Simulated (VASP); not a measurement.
Te2W (v_r2.a), 3 atoms in the cell. The cell holds a slab with vacuum, 3 atoms: a = 3.421 Å, b = 3.421 Å, c = 25.180 Å, α = 90.00°, β = 90.00°, γ = 120.00°. 

```yaml
Program: VASP 6.6.1
Task: single point
Functional: PBEsol
Dispersion: D3(BJ)
Potentials_or_basis: VASP PAW PBE potentials, release 64 (Te, W_sv)
Cutoff: 400 eV
k_mesh: 12 × 12 × 1
Occupations: gaussian, width 0.04 eV
Spin: no spin polarisation
Dipole_correction: yes
Further_INCAR_settings: ALGO = Normal; EDIFF = 1e-06; NBANDS = 20; NELMDL = -8
```

Potentials or basis: VASP PAW PBE potentials, release 64 (Te, W_sv).

Launch:

```sh
$ cat potpaw_PBE.64/Te/POTCAR potpaw_PBE.64/W_sv/POTCAR > POTCAR
$ mpirun -np 1 vasp_std > vasp.out
```

Hardware: 1 thread of Intel Xeon 8259CL, with other jobs on the host.

Task: Estimate the wall time of this run.

Result: Run time: 3.2 min on 1 thread of Intel Xeon 8259CL, on a shared host, peak memory 0.32 GiB. Counts: scf iterations 26, k points 19.
